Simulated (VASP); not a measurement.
Here is a VASP 6.6.1 calculation.

INCAR

```
SYSTEM = Al6W
PREC     = Accurate       ! precision mode
ENCUT    = 500            ! plane-wave cutoff, eV
EDIFF    = 1E-6           ! SCF threshold, eV
ISMEAR   = 0              ! smearing method
SIGMA    = 0.2            ! smearing width, eV
LREAL    = .FALSE.        ! projectors in reciprocal space
LASPH    = .TRUE.         ! aspherical terms in the spheres
NELM     = 120            ! most SCF steps
ALGO     = Normal         ! electronic algorithm
ISIF     = 2              ! what is computed and relaxed
LWAVE    = .FALSE.        ! write WAVECAR
LCHARG   = .FALSE.        ! write CHGCAR
GGA      = PE             ! functional
NBANDS   = 25             ! bands
GGA_COMPAT= .FALSE.
```

KPOINTS

```
Automatic mesh
0
G
  4 4 4
  0 0 0
```

File POSCAR:

```
Al6W
1.0
   -3.7244144647      3.7244144647      3.7244144647
    3.7244144647     -3.7244144647      3.7244144647
    3.7244144647      3.7244144647     -3.7244144647
Al W
6 1
Direct
    0.0000000000      0.3241365394      0.3241365394
    0.0000000000      0.6758634606      0.6758634606
    0.3241365394      0.0000000000      0.3241365394
    0.6758634606      0.0000000000      0.6758634606
    0.3241365394      0.3241365394      0.0000000000
    0.6758634606      0.6758634606      0.0000000000
    0.0000000000      0.0000000000      0.0000000000
```

Potentials or basis: VASP PAW PBE potentials, release 64 (Al, W_sv).

Launch:

```console
$ cat potpaw_PBE.64/Al/POTCAR potpaw_PBE.64/W_sv/POTCAR > POTCAR
$ mpirun -np 1 vasp_std > vasp.out
```

Question: What does it give for the band gap on the k mesh?

Answer: Zero (bands 16 and 17 overlap by 0.26 eV).

Question: What does it give for the largest force?

Answer: 0.051 eV/Å.

Forces on the atoms (eV/Å):
```
Al   0.051  0.000  0.000
Al  -0.051  0.000  0.000
Al   0.000  0.051  0.000
Al   0.000 -0.051  0.000
Al   0.000  0.000  0.051
Al   0.000  0.000 -0.051
W    0.000  0.000  0.000
```

Caveat: spin-orbit coupling is left out, which moves the levels of the heavy elements.

Cost: the PBE single point behind this (7 atoms in its input) took 71 s on one MPI rank of Intel Xeon 8481C. The host was shared with other jobs.
